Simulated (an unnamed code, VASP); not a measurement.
Pt in VASP and in the unnamed code

The input INCAR:

```
SYSTEM = Pt
  ALGO = Normal
  EDIFF = 1E-7
  EDIFFG = -0.04
  ENCUT = 600
  GGA = PE
  IBRION = 2
  ISIF = 3
  ISMEAR = 0
  LASPH = .TRUE.
  LCHARG = .FALSE.
  LREAL = .FALSE.
  LWAVE = .FALSE.
  NELM = 60
  NSW = 90
  PREC = Accurate
  SIGMA = 0.1
```

Contents of KPOINTS:

```
k-points
0
G
  4 4 6
  0 0 0
```

The input POSCAR:

```
Pt
1.0
    4.3856647600      0.0000000000      0.0000000000
    0.0000000000      4.3856647600      0.0000000000
    0.0000000000      0.0000000000      2.5381703500
Pt
3
Direct
    0.0000000000      0.5000000000      0.8292888700
    0.5000000000      0.0000000000      0.8292888700
    0.0000000000      0.0000000000      0.5229998200
```

Input for the unnamed code:

```yaml
crystal:
  lattice:
    - [4.38566476, 0.0, 0.0]
    - [0.0, 4.38566476, 0.0]
    - [0.0, 0.0, 2.53817035]
  atoms:
    - { symbol: Pt, position: [0.0, 0.5, 0.82928887] }
    - { symbol: Pt, position: [0.5, 0.0, 0.82928887] }
    - { symbol: Pt, position: [0.0, 0.0, 0.52299982] }
basis:
  ecutwfc: 420
kpoints:
  mp_grid: { grid: [4, 4, 6] }
hamiltonian:
  xc: pbe
scf:
  occupations: { method: gaussian, width: 0.1 }
  lower_state_search: "off"
output:
  forces: true
  stress: true
  eigenvalues: true
relax:
  adjacent_minimum: "off"
  f_tol: 0.04
  max_steps: 70
  cell: { stress_tol: 0.4 }
```

Alike in both runs: task relaxation of cell and atoms; functional PBE; k mesh 4 × 4 × 6; occupations gaussian, width 0.1 eV; no spin polarisation.

|  | VASP | unnamed code |
| --- | --- | --- |
| version | VASP 6.6.1 | unnamed code |
| potentials or method | VASP PAW PBE potentials, release 64 (Pt), cutoff 600 eV | scalar-relativistic, plane waves, PAW |
| valence electrons in the cell | 30 | 54 |

VASP gave:

```
gap on the k mesh at the Fermi level, each at its own relaxed structure (eV) : none
relaxed volume (Å³/atom)                                                     : 18.82
relaxed cell length with the largest relative difference (Å)                 : 4.524
```

Estimate the unnamed code's values.

gap on the k mesh at the Fermi level, each at its own relaxed structure (eV): none; relaxed volume (Å³/atom): 18.88; relaxed cell length with the largest relative difference (Å): 4.532.

A gap of «none» marks a metal or a gap that the smearing closes. VASP's potentials hold 30 valence electrons a cell and the unnamed code's 54, so a difference there can come from the potentials and not from the codes.

The k mesh is coarse, so the values compare programs but aren't converged. Neither program's run includes spin-orbit coupling. Noted on VASP's run: the volume moved by over 15 %.

Cost of the runs:

- unnamed code: 16 s of wall time on 1 thread of an Arm Neoverse V2, started by `dft run input.yaml --threads 1 --pin off --max-ram 2560MiB --backend cpu --events-out ev --progress --plain --runs-dir out`.

Each run was timed once on a shared host, so it is rough. The unnamed code's time covers its whole relaxation, of 5 steps. The unnamed code was a development build.
